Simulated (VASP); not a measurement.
# Ag in VASP: a series of runs

Runs on Ag. Level: PBE. Tasks: single point, relaxation of cell and atoms.

All numbers are computed with VASP 6.6.1; they aren't measurements. Logs are shortened: lines on timing, memory, paths and dates and some standing lists are left out, and cuts for length are marked.

## (1) The cell of the first run

The cell holds a slab with vacuum, 1 atom: a = 2.797 Å, b = 2.797 Å, c = 16.000 Å, α = 90.00°, β = 90.00°, γ = 120.00°.

## (2) Single point, PBE

INCAR reads:

```
PREC     = Accurate       # precision mode
ENCUT    = 400            # plane-wave cutoff, eV
EDIFF    = 1E-6           # SCF threshold, eV
ISMEAR   = -1             # smearing method
SIGMA    = 0.05           # smearing width, eV
LREAL    = F              # projectors in reciprocal space
LASPH    = T              # aspherical terms in the spheres
NELM     = 120            # most SCF steps
ALGO     = Normal         # electronic algorithm
ISIF     = 2              # what is computed and relaxed
LWAVE    = F              # write WAVECAR
LCHARG   = T              # write CHGCAR
LDIPOL   = T            
IDIPOL   = 3            
DIPOL    = 0.5 0.5 0.500
GGA      = PE             # functional
LELF     = T              # ELF
LVHAR    = T            
LVACPOTAV= T            
NBANDS   = 12             # bands
EFIELD   = -0.3         
GGA_COMPAT= F            
NELMDL   = -8
```

KPOINTS reads:

```
Automatic mesh
0
Gamma
  12 12 1
```

POSCAR reads:

```
Ag
1.0
    2.7971066070      0.0000000000      0.0000000000
   -1.3985533035      2.4223653788      0.0000000000
    0.0000000000      0.0000000000     16.0000000000
Ag
1
Direct
    0.0000000000      0.0000000000      0.5000000000
```

Potentials or basis: VASP PAW PBE potentials, release 64 (Ag).

Started as:

```bash
> cat potpaw_PBE.64/Ag/POTCAR > POTCAR
> mpirun -np 1 vasp_std > vasp.out
```

OUTCAR:

```text
PREC = Accurate
   ENCUT = 400
   EDIFF = 1E-6
   ISMEAR = -1
   LREAL = F
   LASPH = T
   NELM = 120
   ISIF = 2
   GGA = PE
   NELMDL = -8

 ion  position               nearest neighbor table
   1  0.000  0.000  0.500-

  LATTYP: Found a hexagonal cell.
 ALAT       =     2.7971066070
 C/A-ratio  =     5.7201967061

  Lattice vectors:

 A1 = (   2.7971066070,   0.0000000000,   0.0000000000)
 A2 = (  -1.3985533035,   2.4223653788,   0.0000000000)
 A3 = (   0.0000000000,   0.0000000000,  16.0000000000)

Analysis of symmetry for initial positions (statically):
=====================================================================
 Subroutine PRICEL returns:
 Original cell was already a primitive cell.

 Routine SETGRP: Setting up the symmetry group for a
 hexagonal supercell.

 Subroutine GETGRP returns: Found 24 space group operations
 (whereof 24 operations were pure point group operations)
 out of a pool of 24 trial point group operations.

The static configuration has the point symmetry D_6h.

Analysis of symmetry for dynamics (positions and initial velocities):
=====================================================================
 An external electric field (EFIELD) may reduce the allowed symmetry operations
 Subroutine PRICEL returns:
 Original cell was already a primitive cell.

 Routine SETGRP: Setting up the symmetry group for a
 hexagonal supercell.

 Subroutine GETGRP returns: Found 12 space group operations
 (whereof 12 operations were pure point group operations)
 out of a pool of 24 trial point group operations.

The dynamic configuration has the point symmetry C_6v.

 Subroutine INISYM returns: Found 12 space group operations
 (whereof 12 operations are pure point group operations),
 and found     1 'primitive' translations

----------------------------------------------------------------------------------------

                                     Primitive cell

  volume of cell :     108.4098

  direct lattice vectors                    reciprocal lattice vectors
     2.797106607  0.000000000  0.000000000     0.357512294  0.206409819  0.000000000
    -1.398553303  2.422365379  0.000000000     0.000000000  0.412819639  0.000000000
     0.000000000  0.000000000 16.000000000     0.000000000  0.000000000  0.062500000

  length of vectors
     2.797106607  2.797106607 16.000000000     0.412819639  0.412819639  0.062500000

  position of ions in fractional coordinates (direct lattice)
     0.000000000  0.000000000  0.500000000

  ion indices of the primitive-cell ions
   primitive index   ion index
                 1           1

----------------------------------------------------------------------------------------

 KPOINTS: Automatic mesh

Automatic generation of k-mesh.
 Grid dimensions read from file:
 generate k-points for:   12   12    1

 Generating k-lattice:

  Cartesian coordinates                     Fractional coordinates (reciprocal lattice)
     0.029792691  0.017200818  0.000000000     0.083333333 -0.000000000  0.000000000
     0.000000000  0.034401637  0.000000000     0.000000000  0.083333333  0.000000000
     0.000000000  0.000000000  0.062500000     0.000000000  0.000000000  1.000000000

  Length of vectors
     0.034401637  0.034401637  0.062500000

  Shift w.r.t. Gamma in fractional coordinates (k-lattice)
     0.000000000  0.000000000  0.000000000

 Subroutine IBZKPT returns following result:
 ===========================================

 Found     19 irreducible k-points:

 Following reciprocal coordinates:
            Coordinates               Weight
  0.000000  0.000000  0.000000      1.000000
  0.083333 -0.000000  0.000000      6.000000
  0.166667  0.000000  0.000000      6.000000
  0.250000 -0.000000  0.000000      6.000000
  0.333333  0.000000  0.000000      6.000000
  0.416667  0.000000  0.000000      6.000000
[... 11 lines left out ...]
  0.333333  0.250000  0.000000     12.000000
  0.333333  0.333333  0.000000      2.000000
   k-points           NKPTS =     19   k-points in BZ     NKDIM =     19   number of bands    NBANDS=     12
   number of dos      NEDOS =    301   number of ions     NIONS =      1
   total plane-waves  NPLWV =  34992
   dimension x,y,z NGX =    18 NGY =   18 NGZ =  108
   dimension x,y,z NGXF=    36 NGYF=   36 NGZF=  216
   ions per type =               1
   NGX,Y,Z   is equivalent  to a cutoff of  10.70, 10.70, 11.22 a.u.
   NGXF,Y,Z  is equivalent  to a cutoff of  21.40, 21.40, 22.44 a.u.
 SYSTEM =  unknown system
   PREC   = accura    normal or accurate (medium, high low for compatibility)
   ISTART =      0    job   : 0-new  1-cont  2-samecut
   ICHARG =      2    charge: 1-file 2-atom 10-const
   ISPIN  =      1    spin polarized calculation?
   LNONCOLLINEAR =      F non collinear calculations
   LSORBIT =      F    spin-orbit coupling
   LASPH  =      T    aspherical Exc in radial PAW
   ENCUT  =  400.0 eV  29.40 Ry    5.42 a.u.   4.56  4.56 26.09*2*pi/ulx,y,z
   NELM   =    120;   NELMIN=  2; NELMDL= -8     # of ELM steps
   EDIFF  = 0.1E-05   stopping-criterion for ELM
   LREAL  =      F    real-space projection
   EDIFFG = 0.1E-04   stopping-criterion for IOM
   NSW    =      0    number of steps for IOM
   IBRION =     -1    ionic relax: 0-MD 1-quasi-New 2-CG
   NFREE  =      0    steps in history (QN), initial steepest desc. (CG)
   ISIF   =      2    stress and relaxation
   ISYM   =      2    0-nonsym 1-usesym 2-fastsym
   POTIM  = 0.5000    time-step for ionic-motion
   TEBEG  =    0.0;   TEEND  =   0.0 temperature during run
   PSTRESS=    0.0 pullay stress
   NELECT =      11.0000    total number of electrons
   NUPDOWN=      -1.0000    fix difference up-down
   EMIN   =  10.00;   EMAX   =-10.00  energy-range for DOS
   EFERMI =   0.00;   METHOD = LEGACY
   ISMEAR =    -1;   SIGMA  =   0.05  broadening in eV -4-tet -1-fermi 0-gaus
   EFERMI_NEDOS =   21; number of points for ismear=-14 and -15
   IALGO  =     38    algorithm
   IMIX   =      4    mixing-type and parameters
     AMIX     =   0.40;   BMIX     =  1.00
     AMIX_MAG =   1.60;   BMIX_MAG =  1.00
  volume/ion in A,a.u.               =     108.41       731.59
  Fermi-wavevector in a.u.,A,eV,Ry     =   0.763571  1.442940  7.932753  0.583041
  Thomas-Fermi vector in A             =   1.863282
   LORBIT       =      0    0 simple, 1 ext, 2 COOP (PROOUT), +10 PAW based schemes
   GGA     = PE    functional components
   LHFCALC =     F    Hartree Fock is set to
   AEXX    =    0.0000 exact exchange contribution
   IVDW    =     0    specifies the selected vdW correction
   LEPSILON=     F    determine dielectric tensor
   LRPA    =     F    only Hartree local field effects (RPA)
 non-spin polarized calculation
  energy-cutoff  :      400.00
  volume of cell :      108.41
 maximum number of plane-waves:      2002
   NGX =  9   NGY =  9   NGZ = 53

 number of electron      10.9999992 magnetization

 dipolmoment           0.000000      0.000000     -0.033583 electrons x Angstroem

 Free energy of the ion-electron system (eV)
  ---------------------------------------------------
  ext. energy  EPLUGINS =         0.00000000
  ---------------------------------------------------
  free energy    TOTEN  =        -2.21531541 eV

  energy without entropy =       -2.20691733  energy(sigma->0) =       -2.21111637

 E-fermi :  -2.5016     XC(G=0):  -2.8662

 val. band max:       -2.5570837966   @ k =   0.2500   0.1667   0.0000
 cond. band min:      -2.4204927178   @ k =   0.3333   0.0833   0.0000
 fundamental gap:      0.1365910787
 Fermi energy:        -2.5016481349

 k-point     1 :       0.0000    0.0000    0.0000
  band No.  band energies     occupation
      1      -8.4419      2.00000
      2      -6.6769      2.00000
      3      -6.6769      2.00000
      4      -5.8120      2.00000
      5      -5.3573      2.00000
      6      -5.3573      2.00000
      7      -1.5924      0.00000
      8       0.9957      0.00000
      9       2.4169      0.00000
     10       2.9849      0.00000
     11       5.2681      0.00000
     12       5.5930      0.00000

 k-point     2 :       0.0833   -0.0000    0.0000
  band No.  band energies     occupation
      1      -8.2516      2.00000
      2      -6.7417      2.00000
      3      -6.5635      2.00000
      4      -5.7311      2.00000
      5      -5.5405      2.00000
      6      -5.3801      2.00000
      7      -1.2896      0.00000
      8       1.1762      0.00000
      9       2.5869      0.00000
     10       3.1730      0.00000
     11       5.4607      0.00000
     12       5.7579      0.00000

 k-point     3 :       0.1667    0.0000    0.0000
  band No.  band energies     occupation
      1      -7.8130      2.00000
      2      -6.8195      2.00000
      3      -6.2426      2.00000
      4      -5.9569      2.00000
      5      -5.4570      2.00000
      6      -5.4418      2.00000
      7      -0.5019      0.00000
      8       1.7162      0.00000
      9       3.0967      0.00000
     10       3.7329      0.00000
     11       6.0319      0.00000
     12       6.2535      0.00000
[... 211 lines left out ...]
 k-point    18 :       0.3333    0.2500    0.0000
  band No.  band energies     occupation
      1      -7.1351      2.00000
      2      -6.7760      2.00000
      3      -6.2490      2.00000
      4      -6.1703      2.00000
      5      -5.6200      2.00000
      6       1.3454      0.00000
      7       3.9358      0.00000
      8       5.6379      0.00000
      9       6.1678      0.00000
     10       7.5415      0.00000
     11       8.3453      0.00000
     12       8.8429      0.00000

 k-point    19 :       0.3333    0.3333    0.0000
  band No.  band energies     occupation
      1      -6.6169      2.00000
      2      -6.6169      2.00000
      3      -6.5462      2.00000
      4      -6.5462      2.00000
      5      -5.6775      2.00000
      6       3.6010      0.00000
      7       3.6010      0.00000
      8       3.7950      0.00000
      9       6.7075      0.00000
     10       8.5171      0.00000
     11       8.5171      0.00000
     12       9.5497      0.00000

------------------------ aborting loop because EDIFF is reached ----------------------------------------

  FORCE on cell =-STRESS in cart. coord.  units (eV):
  Direction    XX          YY          ZZ          XY          YZ          ZX
  --------------------------------------------------------------------------------------
  -------------------------------------------------------------------------------------
  Total       -0.0646733     -0.0646733     -0.0581893     -0.0000000      0.0000000      0.0000000
  in kB       -0.9558005     -0.9558005     -0.8599739     -0.0000000      0.0000000      0.0000000
  external PRESSURE =      -0.9238583 kB  Pullay stress =       0.0000000 kB

 VOLUME and BASIS-vectors are now :
 -----------------------------------------------------------------------------
  energy-cutoff  :      400.00
  volume of cell :      108.41
      direct lattice vectors                 reciprocal lattice vectors
     2.797106607  0.000000000  0.000000000     0.357512294  0.206409819  0.000000000
    -1.398553303  2.422365379  0.000000000     0.000000000  0.412819639  0.000000000
     0.000000000  0.000000000 16.000000000     0.000000000  0.000000000  0.062500000

 POSITION                                       TOTAL-FORCE (eV/Angst)
 -----------------------------------------------------------------------------------
      0.00000      0.00000      8.00000         0.000000      0.000000     -0.000007
 -----------------------------------------------------------------------------------
    total drift:                               -0.000000     -0.000000     -0.000007

  FREE ENERGIE OF THE ION-ELECTRON SYSTEM (eV)
  ---------------------------------------------------
  free  energy   TOTEN  =        -2.2153154105 eV

  energy  without entropy=       -2.2069173333  energy(sigma->0) =       -2.21111637
```

Wall time 36 s (1 thread of AMD EPYC (Zen 3), shared host); peak memory 0.15 GiB.

Results:

```yaml
Free_energy: -2.2153 eV
Band_gap_on_the_k_mesh: zero (an odd number of electrons rules out a gap without spin polarisation)
```

Levels at points of the mesh, in eV from the Fermi level:
```csv
k point,band 3,band 4,band 5,band 6,band 7,band 8,band 9,band 10
"(0.00, 0.00, 0.00)",-4.18,-3.31,-2.86,-2.86,0.91,3.50,4.92,5.49
"(0.50, 0.00, 0.00)",-3.19,-3.12,-2.20,1.97,5.01,7.13,9.16,9.92
```

## (3) Single point, PBE

Changes to INCAR since step 2:

```diff
@@ -11,3 +11,3 @@
 LWAVE    = F              # write WAVECAR
-LCHARG   = T              # write CHGCAR
+LCHARG   = F              # write CHGCAR
 LDIPOL   = T            
@@ -16,5 +16,2 @@
 GGA      = PE             # functional
-LELF     = T              # ELF
-LVHAR    = T            
-LVACPOTAV= T            
 NBANDS   = 12             # bands
```

KPOINTS reads:

```
regular mesh
0
Gamma
  12 12 1
```

POSCAR reads:

```
Ag
1.0
    2.7971058870      0.0000000000      0.0000000000
   -1.3985529435      2.4223647552      0.0000000000
    0.0000000000      0.0000000000     16.0000000000
Ag
1
Direct
    0.0000000000      0.0000000000      0.5000000000
```

Potentials or basis: VASP PAW PBE potentials, release 64 (Ag).

Started as:

```bash
> cat potpaw_PBE.64/Ag/POTCAR > POTCAR
> mpirun -np 1 vasp_std > vasp.out
```

OUTCAR:

```text
PREC = Accurate
   ENCUT = 400
   EDIFF = 1E-6
   ISMEAR = -1
   LREAL = F
   LASPH = T
   NELM = 120
   ISIF = 2
   GGA = PE
   NELMDL = -8

 ion  position               nearest neighbor table
   1  0.000  0.000  0.500-

  LATTYP: Found a hexagonal cell.
 ALAT       =     2.7971058870
 C/A-ratio  =     5.7201981785

  Lattice vectors:

 A1 = (   2.7971058870,   0.0000000000,   0.0000000000)
[... 464 lines left out ...]

 vacuum level on the upper side and lower side of the slab       (xc-potential included)         1.774        -2.085

  FORCE on cell =-STRESS in cart. coord.  units (eV):
  Direction    XX          YY          ZZ          XY          YZ          ZX
  --------------------------------------------------------------------------------------
  -------------------------------------------------------------------------------------
  Total       -0.0646654     -0.0646654     -0.0581891      0.0000000     -0.0000000     -0.0000000
  in kB       -0.9556834     -0.9556834     -0.8599703      0.0000000     -0.0000000     -0.0000000
  external PRESSURE =      -0.9237790 kB  Pullay stress =       0.0000000 kB

 VOLUME and BASIS-vectors are now :
 -----------------------------------------------------------------------------
  energy-cutoff  :      400.00
  volume of cell :      108.41
      direct lattice vectors                 reciprocal lattice vectors
     2.797105887  0.000000000  0.000000000     0.357512386  0.206409872  0.000000000
    -1.398552943  2.422364755  0.000000000     0.000000000  0.412819745  0.000000000
     0.000000000  0.000000000 16.000000000     0.000000000  0.000000000  0.062500000

 POSITION                                       TOTAL-FORCE (eV/Angst)
 -----------------------------------------------------------------------------------
      0.00000      0.00000      8.00000        -0.000000     -0.000000     -0.000007
 -----------------------------------------------------------------------------------
    total drift:                               -0.000000     -0.000000     -0.000007

  FREE ENERGIE OF THE ION-ELECTRON SYSTEM (eV)
  ---------------------------------------------------
  free  energy   TOTEN  =        -2.2153154303 eV

  energy  without entropy=       -2.2069173407  energy(sigma->0) =       -2.21111639

 vacuum level on the upper side and lower side of the slab         3.873         0.140
```

OSZICAR:

```text
N       E                     dE             d eps       ncg     rms          rms(c)
DAV:   1     0.484404248666E+02    0.48440E+02   -0.35282E+03   464   0.530E+02
DAV:   2    -0.117723431671E+01   -0.49618E+02   -0.45710E+02   516   0.129E+02
DAV:   3    -0.233712095930E+01   -0.11599E+01   -0.11503E+01   524   0.232E+01
[... 13 lines left out ...]
DAV:  17    -0.221525203792E+01   -0.44159E-04   -0.57098E-06   480   0.781E-03    0.148E-03
DAV:  18    -0.221529084770E+01   -0.38810E-04   -0.18161E-06   488   0.456E-03    0.738E-04
DAV:  19    -0.221530859121E+01   -0.17744E-04   -0.94419E-07   496   0.308E-03    0.519E-04
DAV:  20    -0.221531478859E+01   -0.61974E-05   -0.21760E-07   504   0.163E-03    0.502E-04
DAV:  21    -0.221531543031E+01   -0.64172E-06   -0.90397E-09   488   0.416E-04
   1 F= -.22153154E+01 E0= -.22111164E+01  d E =-.839809E-02
```

stdout:

```text
POSCAR found type information on POSCAR Ag
 POSCAR found :  1 types and       1 ions
 scaLAPACK will be used
 LDA part: xc-table for (Slater+PW92), standard interpolation
 POSCAR, INCAR and KPOINTS ok, starting setup
 FFT: planning ... GRIDC
 FFT: planning ... GRID_SOFT
 FFT: planning ... GRID
 WAVECAR not read
 entering main loop
```

Wall time 19 s (1 thread of Intel Xeon (Emerald Rapids), shared host); peak memory 0.18 GiB.

Results:

```
Free energy            : -2.2153 eV
Band gap on the k mesh : zero (an odd number of electrons rules out a gap without spin polarisation)
```

Levels at points of the mesh, in eV from the Fermi level:
| k point | band 2 | band 3 | band 4 | band 5 | band 6 | band 7 | band 8 | band 9 | band 10 | band 11 |
| --- | --- | --- | --- | --- | --- | --- | --- | --- | --- | --- |
| (0.00, 0.00, 0.00) | -4.18 | -4.18 | -3.31 | -2.86 | -2.86 | 0.91 | 3.50 | 4.92 | 5.49 | 7.77 |
| (0.50, 0.00, 0.00) | -4.60 | -3.19 | -3.12 | -2.20 | 1.97 | 5.01 | 7.13 | 9.16 | 9.92 | 10.09 |

## (4) Relaxation of cell and atoms, PBE

This run uses another cell than the first one.

INCAR reads:

```
SYSTEM = Ag
PREC = Accurate ; ENCUT = 500
EDIFF = 1E-7 ; ISMEAR = -1
SIGMA = 0.05 ; LREAL = .FALSE.
LASPH = .TRUE. ; NELM = 120
ALGO = Normal ; ISIF = 3
LWAVE = .FALSE. ; LCHARG = .FALSE.
LDIPOL = .TRUE. ; IDIPOL = 3
DIPOL = 0.5 0.5 0.462 ; GGA = PE
IBRION = 2 ; NSW = 32
EDIFFG = -0.01 ; GGA_COMPAT = .FALSE.
NELMIN = 4 ; NELMDL = -8
```

KPOINTS reads:

```
Automatic mesh
0
G
  12 12 1
  0 0 0
```

POSCAR reads:

```
Ag
1.0
    2.7971066070      0.0000000000      0.0000000000
   -1.3985533035      2.4223653788      0.0000000000
    0.0000000000      0.0000000000     23.8000000000
Ag
1
Direct
    0.0000000000      0.0000000000      0.4621848740
```

Started as:

```bash
> cat potpaw_PBE.64/Ag/POTCAR > POTCAR
> mpirun -np 1 vasp_std > vasp.out
```

Wall time 2.6 min (1 thread of Intel Xeon 8481C, shared host); peak memory 0.26 GiB.

It converged, with:

```yaml
Free_energy: -2.2109 eV
Relaxed_cell: a = 2.795 Å, b = 2.795 Å, c = 23.797 Å, α = 90.00°, β = 90.00°, γ = 120.00°
Space_group_after_relaxing_to_0.1_Å: P6/mmm (No. 191)
Energy_gained_by_relaxing: 0.0 meV/atom
Ionic_steps: 3
Band_gap_on_the_k_mesh: zero (an odd number of electrons rules out a gap without spin polarisation)
```

Final structure:
```cif
data_structure
_symmetry_space_group_name_H-M 'P 1'
_symmetry_Int_Tables_number 1
_cell_length_a 2.7948
_cell_length_b 2.7948
_cell_length_c 23.7970
_cell_angle_alpha 90.000
_cell_angle_beta 90.000
_cell_angle_gamma 120.000
_cell_volume 160.97
loop_
_atom_site_label
_atom_site_type_symbol
_atom_site_fract_x
_atom_site_fract_y
_atom_site_fract_z
_atom_site_occupancy
Ag1 Ag 0.00000 0.00000 0.46218 1
```

Levels at points of the mesh, in eV from the Fermi level:
```tsv
k point	band 3	band 4	band 5	band 6	band 7	band 8	band 9
(0.00, 0.00, 0.00)	-4.18	-3.32	-2.86	-2.86	0.91	4.23	4.66
(0.50, 0.00, 0.00)	-3.19	-3.13	-2.20	1.97	5.03	7.14	9.34
```

The gap in the log of VASP goes by the Fermi energy; the results here count the filled bands.